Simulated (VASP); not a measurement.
# HfMg2 (Fm-3m) in VASP: notebook

The runs below take HfMg2 through single point, relaxation of cell and atoms, with PBE.

All numbers are computed with VASP 6.6.1; they aren't measurements. Logs are shortened: lines on timing, memory, paths and dates and some standing lists are left out, and cuts for length are marked.

## 1. The cell of the first run

Symmetry: Fm-3m, No. 225, cubic system. Conventional cell: a = 6.061 Å, b = 6.061 Å, c = 6.061 Å, α = 90.00°, β = 90.00°, γ = 90.00°. Mg (site symmetry -43m) has 4 Hf at 2.62 Å and 6 Mg at 3.03 Å within 3.5 Å. Within 3.5 Å of Hf (site symmetry m-3m) lie 8 Mg at 2.62 Å.

## 2. Single point, PBE

Input file INCAR:

```
SYSTEM = HfMg2
PREC = Accurate
ENCUT = 520
EDIFF = 1E-6
ISMEAR = 0
SIGMA = 0.1
LREAL = .False.
LASPH = .True.
NELM = 60
ALGO = Fast
ISIF = 2
LWAVE = .False.
LCHARG = .False.
GGA = PE
NBANDS = 14
```

Input file KPOINTS:

```
Automatic mesh
0
Gamma
  6 6 6
  0 0 0
```

Input file POSCAR:

```
HfMg2
1.0
    0.0000000000      3.0306350646      3.0306350646
    3.0306350646      0.0000000000      3.0306350646
    3.0306350646      3.0306350646      0.0000000000
Mg Hf
2 1
Direct
    0.2500000000      0.2500000000      0.2500000000
    0.7500000000      0.7500000000      0.7500000000
    0.0000000000      0.0000000000      0.0000000000
```

Potentials or basis: VASP PAW PBE potentials, release 64 (Mg, Hf_pv).

Command:

```
> cat potpaw_PBE.64/Mg/POTCAR potpaw_PBE.64/Hf_pv/POTCAR > POTCAR
> mpirun -np 1 vasp_std > vasp.out
```

OUTCAR:

```text
SYSTEM = HfMg2
   PREC = Accurate
   ENCUT = 520
   EDIFF = 1E-6
   ISMEAR = 0
   LREAL = .False.
   LASPH = .True.
   NELM = 60
   ISIF = 2
   GGA = PE

 ion  position               nearest neighbor table
   1  0.250  0.250  0.250-   3 2.62   3 2.62   3 2.62   3 2.62   2 3.03   2 3.03   2 3.03   2 3.03
                             2 3.03   2 3.03
   2  0.750  0.750  0.750-   3 2.62   3 2.62   3 2.62   3 2.62   1 3.03   1 3.03   1 3.03   1 3.03
                             1 3.03   1 3.03
   3  0.000  0.000  0.000-   2 2.62   2 2.62   2 2.62   1 2.62   2 2.62   1 2.62   1 2.62   1 2.62

  LATTYP: Found a face centered cubic cell.
 ALAT       =     6.0612701292

  Lattice vectors:

 A1 = (   0.0000000000,   3.0306350646,   3.0306350646)
 A2 = (   3.0306350646,   0.0000000000,   3.0306350646)
 A3 = (   3.0306350646,   3.0306350646,   0.0000000000)

Analysis of symmetry for initial positions (statically):
=====================================================================
 Subroutine PRICEL returns:
 Original cell was already a primitive cell.

 Routine SETGRP: Setting up the symmetry group for a
 face centered cubic supercell.

 Subroutine GETGRP returns: Found 48 space group operations
 (whereof 48 operations were pure point group operations)
 out of a pool of 48 trial point group operations.

The static configuration has the point symmetry O_h .

Analysis of symmetry for dynamics (positions and initial velocities):
=====================================================================
 Subroutine PRICEL returns:
 Original cell was already a primitive cell.

 Routine SETGRP: Setting up the symmetry group for a
 face centered cubic supercell.

 Subroutine GETGRP returns: Found 48 space group operations
 (whereof 48 operations were pure point group operations)
 out of a pool of 48 trial point group operations.

The dynamic configuration has the point symmetry O_h .

 Subroutine INISYM returns: Found 48 space group operations
 (whereof 48 operations are pure point group operations),
 and found     1 'primitive' translations

----------------------------------------------------------------------------------------

                                     Primitive cell

  volume of cell :      55.6712

  direct lattice vectors                    reciprocal lattice vectors
     0.000000000  3.030635065  3.030635065    -0.164981923  0.164981923  0.164981923
     3.030635065  0.000000000  3.030635065     0.164981923 -0.164981923  0.164981923
     3.030635065  3.030635065  0.000000000     0.164981923  0.164981923 -0.164981923

  length of vectors
     4.285965211  4.285965211  4.285965211     0.285757072  0.285757072  0.285757072

  position of ions in fractional coordinates (direct lattice)
     0.250000000  0.250000000  0.250000000
     0.750000000  0.750000000  0.750000000
     0.000000000  0.000000000  0.000000000

  ion indices of the primitive-cell ions
   primitive index   ion index
                 1           1
                 2           2
                 3           3

----------------------------------------------------------------------------------------

 KPOINTS: Automatic mesh

Automatic generation of k-mesh.
 Grid dimensions read from file:
 generate k-points for:    6    6    6

 Generating k-lattice:

  Cartesian coordinates                     Fractional coordinates (reciprocal lattice)
    -0.027496987  0.027496987  0.027496987     0.166666667  0.000000000  0.000000000
     0.027496987 -0.027496987  0.027496987     0.000000000  0.166666667  0.000000000
     0.027496987  0.027496987 -0.027496987     0.000000000  0.000000000  0.166666667

  Length of vectors
     0.047626179  0.047626179  0.047626179

  Shift w.r.t. Gamma in fractional coordinates (k-lattice)
     0.000000000  0.000000000  0.000000000

 Subroutine IBZKPT returns following result:
 ===========================================

 Found     16 irreducible k-points:

 Following reciprocal coordinates:
            Coordinates               Weight
  0.000000  0.000000  0.000000      1.000000
[... 46 lines left out ...]
 Fermi energy:         4.0355668626

 k-point     1 :       0.0000    0.0000    0.0000
  band No.  band energies     occupation
      1     -26.5778      2.00000
      2     -26.5778      2.00000
      3     -26.5778      2.00000
      4      -3.2717      2.00000
      5       3.0488      2.00000
      6       3.0488      2.00000
      7       3.0488      2.00000
      8       4.8214      0.00000
      9       4.8214      0.00000
     10       9.7016      0.00000
     11       9.7016      0.00000
     12       9.7016      0.00000
     13      11.3825      0.00000
     14      13.2041      0.00000

 k-point     2 :       0.1667    0.0000    0.0000
  band No.  band energies     occupation
      1     -26.5869      2.00000
      2     -26.5790      2.00000
      3     -26.5790      2.00000
      4      -2.8658      2.00000
      5       2.6874      2.00000
      6       3.2038      2.00000
      7       3.2038      2.00000
      8       4.7009      0.00000
      9       4.7009      0.00000
     10       8.1062      0.00000
     11       9.8958      0.00000
     12       9.8958      0.00000
     13      11.4851      0.00000
     14      12.4852      0.00000

 k-point     3 :       0.3333    0.0000    0.0000
  band No.  band energies     occupation
      1     -26.6050      2.00000
      2     -26.5814      2.00000
      3     -26.5814      2.00000
      4      -1.7594      2.00000
      5       1.7803      2.00000
      6       3.2942      2.00000
      7       3.2942      2.00000
      8       5.0307      0.00000
      9       5.0307      0.00000
     10       5.9833      0.00000
     11       8.9262      0.00000
     12       8.9262      0.00000
     13      10.1620      0.00000
     14      13.3210      0.00000
[... 188 lines left out ...]
 k-point    15 :      -0.3333    0.3333    0.1667
  band No.  band energies     occupation
      1     -26.6061      2.00000
      2     -26.5973      2.00000
      3     -26.5872      2.00000
      4       0.4250      2.00000
      5       1.1725      2.00000
      6       2.2302      2.00000
      7       3.0486      2.00000
      8       4.4164      0.00000
      9       5.5691      0.00000
     10       5.6254      0.00000
     11       7.0283      0.00000
     12       8.0472      0.00000
     13      11.4328      0.00000
     14      12.7129      0.00000

 k-point    16 :      -0.3333    0.5000    0.1667
  band No.  band energies     occupation
      1     -26.6082      2.00000
      2     -26.5960      2.00000
      3     -26.5901      2.00000
      4       0.9982      2.00000
      5       1.5796      2.00000
      6       1.6519      2.00000
      7       2.5654      2.00000
      8       5.3856      0.00000
      9       5.6324      0.00000
     10       5.6333      0.00000
     11       5.6395      0.00000
     12       7.6491      0.00000
     13      12.0610      0.00000
     14      12.7037      0.00000

------------------------ aborting loop because EDIFF is reached ----------------------------------------

  FORCE on cell =-STRESS in cart. coord.  units (eV):
  Direction    XX          YY          ZZ          XY          YZ          ZX
  --------------------------------------------------------------------------------------
  -------------------------------------------------------------------------------------
  Total       10.9921927     10.9921927     10.9921927     -0.0000000      0.0000000      0.0000000
  in kB      316.3471969    316.3471969    316.3471969     -0.0000000      0.0000000      0.0000000
  external PRESSURE =     316.3471969 kB  Pullay stress =       0.0000000 kB

 VOLUME and BASIS-vectors are now :
 -----------------------------------------------------------------------------
  energy-cutoff  :      520.00
  volume of cell :       55.67
      direct lattice vectors                 reciprocal lattice vectors
     0.000000000  3.030635065  3.030635065    -0.164981923  0.164981923  0.164981923
     3.030635065  0.000000000  3.030635065     0.164981923 -0.164981923  0.164981923
     3.030635065  3.030635065  0.000000000     0.164981923  0.164981923 -0.164981923

 POSITION                                       TOTAL-FORCE (eV/Angst)
 -----------------------------------------------------------------------------------
      1.51532      1.51532      1.51532         0.000000      0.000000      0.000000
      4.54595      4.54595      4.54595        -0.000000     -0.000000     -0.000000
      0.00000      0.00000      0.00000         0.000000     -0.000000     -0.000000
 -----------------------------------------------------------------------------------
    total drift:                                0.000000     -0.000000      0.000000

  FREE ENERGIE OF THE ION-ELECTRON SYSTEM (eV)
  ---------------------------------------------------
  free  energy   TOTEN  =        -8.1772084157 eV

  energy  without entropy=       -8.1709297414  energy(sigma->0) =       -8.17406908
```

Run time: 16 s. Hardware: 1 thread of Intel Xeon Platinum 8259CL at 2.50GHz (Skylake/Cascade Lake), shared host; peak memory 0.17 GiB.

What came out:

| Item | Value |
| --- | --- |
| Free energy | -8.1772 eV |
| Pressure | 31.6 GPa |
| Band gap on the k mesh | zero (bands 7 and 8 overlap by 0.45 eV) |

Caveat: the cell stands under pressure; spin-orbit coupling is left out, which moves the levels of the heavy elements.

## 3. Single point, PBE

This run uses another cell than the first one, of 27.81 Å³/atom.

Input file INCAR:

```
ALGO = Normal
EDIFF = 1E-6
ENCUT = 520
GGA = PE
ISIF = 2
ISMEAR = 0
LASPH = True
LCHARG = True
LELF = True
LREAL = False
LVHAR = True
LWAVE = False
NBANDS = 14
NELM = 100
PREC = Accurate
SIGMA = 0.1
```

Input file KPOINTS:

```
k-points
0
Gamma
  6 6 6
```

Input file POSCAR:

```
HfMg2
1.0
    0.0000000000      3.4680553212      3.4680553212
    3.4680553212      0.0000000000      3.4680553212
    3.4680553212      3.4680553212      0.0000000000
Mg Hf
2 1
Direct
    0.2500000000      0.2500000000      0.2500000000
    0.7500000000      0.7500000000      0.7500000000
    0.0000000000      0.0000000000      0.0000000000
```

Potentials or basis: VASP PAW PBE potentials, release 64 (Mg, Hf_pv).

Command:

```
> cat potpaw_PBE.64/Mg/POTCAR potpaw_PBE.64/Hf_pv/POTCAR > POTCAR
> mpirun -np 1 vasp_std > vasp.out
```

It took 19 s on 1 thread of Intel Xeon Platinum 8259CL at 2.50GHz (Skylake/Cascade Lake), shared host; peak memory 0.2 GiB.

It converged, with:

```yaml
Free_energy: -10.1626 eV
Pressure: 0.1 GPa
Band_gap_on_the_k_mesh: zero (bands 7 and 8 overlap by 0.24 eV)
```

Levels at points of the mesh, in eV from the Fermi level:
| k point | band 3 | band 4 | band 5 | band 6 | band 7 | band 8 | band 9 | band 10 | band 11 | band 12 |
| --- | --- | --- | --- | --- | --- | --- | --- | --- | --- | --- |
| (0.00, 0.00, 0.00) | -31.27 | -5.89 | -0.54 | -0.54 | -0.54 | 0.95 | 0.95 | 4.23 | 4.39 | 4.39 |
| (0.50, 0.00, 0.00) | -31.27 | -4.02 | -2.71 | -0.27 | -0.27 | 0.48 | 1.38 | 1.38 | 2.55 | 2.55 |
| (0.50, 0.50, 0.00) | -31.27 | -2.81 | -2.46 | -1.74 | 0.22 | 0.61 | 0.61 | 1.19 | 1.19 | 1.71 |

Caveat: spin-orbit coupling is left out, which moves the levels of the heavy elements.

## 4. Relaxation of cell and atoms, PBE

Input file INCAR:

```
SYSTEM = HfMg2
ALGO = Fast ; EDIFF = 1E-6
EDIFFG = -0.04 ; ENCUT = 600
GGA = PE ; IBRION = 2
ISIF = 3 ; ISMEAR = 0
LASPH = .TRUE. ; LCHARG = .FALSE.
LREAL = .FALSE. ; LWAVE = .FALSE.
NELM = 60 ; NSW = 90
PREC = Accurate ; SIGMA = 0.1
```

Input file KPOINTS:

```
k-points
0
G
  6 6 6
  0 0 0
```

Input file POSCAR:

```
HfMg2
1.0
    0.0000000000      3.0306350646      3.0306350646
    3.0306350646      0.0000000000      3.0306350646
    3.0306350646      3.0306350646      0.0000000000
Mg Hf
2 1
Direct
    0.2500000000      0.2500000000      0.2500000000
    0.7500000000      0.7500000000      0.7500000000
    0.0000000000      0.0000000000      0.0000000000
```

Command:

```
> cat potpaw_PBE.64/Mg/POTCAR potpaw_PBE.64/Hf_pv/POTCAR > POTCAR
> mpirun -np 1 vasp_std > vasp.out
```

Wall time 1.7 min (1 thread of Intel Xeon Platinum 8259CL at 2.50GHz (Skylake/Cascade Lake), shared host); peak memory 0.21 GiB.

It converged, with:

- Free energy: -10.1610 eV
- Relaxed volume: 27.87 Å³/atom
- Relaxed cell: a = 4.908 Å, b = 4.908 Å, c = 4.908 Å, α = 60.00°, β = 60.00°, γ = 60.00°
- Space group after relaxing (to 0.1 Å): Fm-3m (No. 225)
- Energy gained by relaxing: 661.1 meV/atom
- Ionic steps: 4
- Pressure after relaxing: 0.0 GPa
- Band gap on the k mesh: zero (bands 7 and 8 overlap by 0.24 eV)

Step by step:
| step | energy change (eV) | largest force (eV/Å) | pressure (GPa) | volume (Å³) |
| --- | --- | --- | --- | --- |
| 1 | 0.0000 | 0.0000 | 31.61 | 55.67 |
| 2 | -1.9237 | 0.0000 | -2.52 | 90.69 |
| 3 | -1.9818 | 0.0000 | 0.43 | 82.55 |
| 4 | -1.9832 | 0.0000 | -0.02 | 83.62 |

Final structure:
```
Mg Hf
1.0
     0.00000    3.47075    3.47075
     3.47075    0.00000    3.47075
     3.47075    3.47075    0.00000
Mg Hf
2 1
Direct
  0.25000 0.25000 0.25000
  0.75000 0.75000 0.75000
  0.00000 0.00000 0.00000
```

Levels at points of the mesh, in eV from the Fermi level:
```tsv
k point	band 4	band 5	band 6	band 7	band 8	band 9	band 10	band 11
(0.00, 0.00, 0.00)	-5.88	-0.54	-0.54	-0.54	0.95	0.95	4.38	4.38
(0.50, 0.00, 0.00)	-4.02	-2.71	-0.27	-0.27	0.47	1.38	1.38	2.55
(0.50, 0.50, 0.00)	-2.81	-2.46	-1.74	0.22	0.60	0.60	1.19	1.19
```

Caveat: the volume moved by over 15 % at a fixed basis, so the end points are rough; spin-orbit coupling is left out, which moves the levels of the heavy elements.

## 5. Single point, PBE

This run uses another cell than the first one, of 27.92 Å³/atom.

Input file INCAR:

```
PREC = Accurate ; ENCUT = 520
EDIFF = 1E-6 ; ISMEAR = 0
SIGMA = 0.1 ; LREAL = F
LASPH = T ; NELM = 80
ALGO = Normal ; ISIF = 2
LWAVE = F ; LCHARG = F
GGA = PE ; NBANDS = 14
```

Input file KPOINTS:

```
Automatic mesh
0
Gamma
  12 12 12
```

Input file POSCAR:

```
HfMg2
1.0
    0.0000000000      3.4728040490      3.4728040490
    3.4728040490      0.0000000000      3.4728040490
    3.4728040490      3.4728040490      0.0000000000
Mg Hf
2 1
Direct
    0.2500000000      0.2500000000      0.2500000000
    0.7500000000      0.7500000000      0.7500000000
    0.0000000000      0.0000000000      0.0000000000
```

Command:

```
> cat potpaw_PBE.64/Mg/POTCAR potpaw_PBE.64/Hf_pv/POTCAR > POTCAR
> mpirun -np 1 vasp_std > vasp.out
```

Run time: 1.8 min. Hardware: 1 thread of Intel Xeon Platinum 8259CL at 2.50GHz (Skylake/Cascade Lake), shared host; peak memory 0.28 GiB.

The run converged. Its results:

```yaml
Free_energy: -10.1613 eV
Pressure: -0.1 GPa
Band_gap_on_the_k_mesh: zero (bands 7 and 8 overlap by 0.39 eV)
```

Levels at points of the mesh, in eV from the Fermi level:
| k point | band 4 | band 5 | band 6 | band 7 | band 8 | band 9 | band 10 | band 11 |
| --- | --- | --- | --- | --- | --- | --- | --- | --- |
| (0.00, 0.00, 0.00) | -5.88 | -0.54 | -0.54 | -0.54 | 0.95 | 0.95 | 4.21 | 4.37 |
| (0.50, 0.00, 0.00) | -4.02 | -2.70 | -0.27 | -0.27 | 0.47 | 1.36 | 1.36 | 2.54 |
| (0.50, 0.50, 0.00) | -2.80 | -2.45 | -1.74 | 0.22 | 0.60 | 0.60 | 1.18 | 1.18 |

Caveat: spin-orbit coupling is left out, which moves the levels of the heavy elements.

## 6. Relaxation of cell and atoms, PBE

This run uses another cell than the first one, of 27.81 Å³/atom.

Input file INCAR:

```
PREC     = Accurate       # precision mode
ENCUT    = 600            # plane-wave cutoff, eV
EDIFF    = 1E-6           # SCF threshold, eV
ISMEAR   = 0              # smearing method
SIGMA    = 0.1            # smearing width, eV
LREAL    = False          # projectors in reciprocal space
LASPH    = True           # aspherical terms in the spheres
NELM     = 80             # most SCF steps
ALGO     = Fast           # electronic algorithm
ISIF     = 3              # what is computed and relaxed
LWAVE    = False          # write WAVECAR
LCHARG   = False          # write CHGCAR
GGA      = PE             # functional
IBRION   = 2              # ionic algorithm
NSW      = 100            # ionic steps
EDIFFG   = -0.01          # ionic threshold
```

KPOINTS is that of step 5.

Input file POSCAR:

```
HfMg2
1.0
    0.0000000000      3.4680553212      3.4680553212
    3.4680553212      0.0000000000      3.4680553212
    3.4680553212      3.4680553212      0.0000000000
Mg Hf
2 1
Direct
    0.2500000000      0.2500000000      0.2500000000
    0.7500000000      0.7500000000      0.7500000000
    0.0000000000      0.0000000000      0.0000000000
```

Potentials or basis: VASP PAW PBE potentials, release 64 (Mg, Hf_pv).

Command:

```
> cat potpaw_PBE.64/Mg/POTCAR potpaw_PBE.64/Hf_pv/POTCAR > POTCAR
> mpirun -np 1 vasp_std > vasp.out
```

Run time: 3.7 min. Hardware: 1 thread of Intel Xeon Platinum 8259CL at 2.50GHz (Skylake/Cascade Lake), shared host; peak memory 0.3 GiB.

The run converged. Its results:

```
Free energy                           : -10.1615 eV
Relaxed volume                        : 27.87 Å³/atom
Relaxed cell                          : a = 4.908 Å, b = 4.908 Å, c = 4.908 Å, α = 60.00°, β = 60.00°, γ = 60.00°
Space group after relaxing (to 0.1 Å) : Fm-3m (No. 225)
Energy gained by relaxing             : 0.0 meV/atom
Ionic steps                           : 2
Pressure after relaxing               : 0.0 GPa
Band gap on the k mesh                : zero (bands 7 and 8 overlap by 0.40 eV)
```

Final structure:
```
CELL_PARAMETERS angstrom
0.00000 3.47072 3.47072
3.47072 0.00000 3.47072
3.47072 3.47072 0.00000
ATOMIC_POSITIONS crystal
Mg 0.25000 0.25000 0.25000
Mg 0.75000 0.75000 0.75000
Hf 0.00000 0.00000 0.00000
```

Levels at points of the mesh, in eV from the Fermi level:
```csv
k point,band 3,band 4,band 5,band 6,band 7,band 8,band 9,band 10,band 11
"(0.00, 0.00, 0.00)",-31.29,-5.88,-0.54,-0.54,-0.54,0.95,0.95,4.22,4.38
"(0.50, 0.00, 0.00)",-31.29,-4.02,-2.70,-0.28,-0.28,0.47,1.37,1.37,2.55
"(0.50, 0.50, 0.00)",-31.29,-2.81,-2.46,-1.74,0.22,0.61,0.61,1.18,1.18
```

Caveat: spin-orbit coupling is left out, which moves the levels of the heavy elements.

## 7. Summary

```tsv
task	cell	k mesh	cutoff (eV)	gap on the mesh (eV)	pressure (GPa)	relaxed volume (Å³/atom)
single point	a = 4.286 Å, angles 60.0°, 3 atoms	6 × 6 × 6	520	none	31.6	-
single point	a = 4.905 Å, angles 60.0°, 3 atoms	6 × 6 × 6	520	none	0.1	-
relaxation of cell and atoms	relaxed from a = 4.286 Å, angles 60.0°, 3 atoms	6 × 6 × 6	600	none	0.0	27.87
single point	a = 4.911 Å, angles 60.0°, 3 atoms	12 × 12 × 12	520	none	-0.1	-
relaxation of cell and atoms	relaxed from a = 4.905 Å, angles 60.0°, 3 atoms	12 × 12 × 12	600	none	0.0	27.87
```

Alike in all rows: level PBE; potentials or basis VASP PAW PBE potentials, release 64 (Mg, Hf_pv); no spin polarisation; smearing gaussian 0.1 eV.

Caveats: spin-orbit coupling is left out, which moves the levels of the heavy elements; the cell stands under pressure (at least some runs); the volume moved by over 15 % at a fixed basis, so the end points are rough (at least some runs).

Total energies depend on the potentials used, so only differences within one code and one set of settings carry meaning.
